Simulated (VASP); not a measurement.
Set up this calculation in VASP 6.6.1, as the native input.

```yaml
Task: relaxation of cell and atoms
Functional: PBE
Potentials_or_basis: VASP PAW PBE potentials, release 64 (Pr_3, O), 4f in core
Cutoff: 600 eV
k_mesh: 8 × 8 × 8
Occupations: fermi-dirac, width 0.15 eV
Spin: no spin polarisation
Dipole_correction: no
Mended: yes
Further_INCAR_settings: ALGO = Normal; EDIFF = 1e-07; IBRION = 2; EDIFFG = -0.001; NSW = 80; ISIF = 3
```

The structure of Pr4O lies in POSCAR:

```
Pr4O
1.0
    5.4961621468      0.0000000000      0.0000000000
    0.0000000000      5.4961621468      0.0000000000
    0.0000000000      0.0000000000      5.4961621468
Pr O
4 1
Direct
    0.2427283684      0.2427283684      0.2427283684
    0.7572716316      0.7572716316      0.2427283684
    0.2427283684      0.7572716316      0.7572716316
    0.7572716316      0.2427283684      0.7572716316
    0.0000000000      0.0000000000      0.0000000000
```

One way to write it, as run:

INCAR

```
SYSTEM = Pr4O
PREC     = Accurate       ! precision mode
ENCUT    = 600            ! plane-wave cutoff, eV
EDIFF    = 1E-7           ! SCF threshold, eV
ISMEAR   = -1             ! smearing method
SIGMA    = 0.15           ! smearing width, eV
LREAL    = .False.        ! projectors in reciprocal space
LASPH    = .True.         ! aspherical terms in the spheres
NELM     = 200            ! most SCF steps
ALGO     = Normal         ! electronic algorithm
ISIF     = 3              ! what is computed and relaxed
LWAVE    = .False.        ! write WAVECAR
LCHARG   = .False.        ! write CHGCAR
GGA      = PE             ! functional
IBRION   = 2              ! ionic algorithm
NSW      = 80             ! ionic steps
EDIFFG   = -0.001         ! ionic threshold
GGA_COMPAT= .False.      
NELMIN   = 4            
LMAXMIX  = 6              ! l up to which the mixer works
```

KPOINTS

```
Automatic mesh
0
Gamma
  8 8 8
  0 0 0
```

Potentials or basis: VASP PAW PBE potentials, release 64 (Pr_3, O), 4f in core.

The run is started by

```bash
$ cat potpaw_PBE.64/Pr_3/POTCAR potpaw_PBE.64/O/POTCAR > POTCAR
$ mpirun -np 1 vasp_std > vasp.out
```

Results of the run:

```json
{
 "Relaxed volume": "33.45 Å³/atom",
 "Relaxed cell": "a = 5.509 Å, b = 5.509 Å, c = 5.509 Å, α = 90.00°, β = 90.00°, γ = 90.00°",
 "Space group after relaxing (to 0.1 Å)": "P-43m (No. 215)",
 "Energy gained by relaxing": "0.3 meV/atom",
 "Ionic steps": "7",
 "Pressure after relaxing": "0.0 GPa",
 "Band gap on the k mesh": "zero (bands 25 and 26 overlap by 2.17 eV)"
}
```

Caveat: spin-orbit coupling is left out, which moves the levels of the heavy elements; the 4f electrons are frozen in the core, so they carry no moment and show no levels; the run has no spin polarisation.

Run time: 8.9 min on 1 thread of Intel(R) Xeon(R) 6975P-C (Granite Rapids) (shared host), peak memory 0.45 GiB.
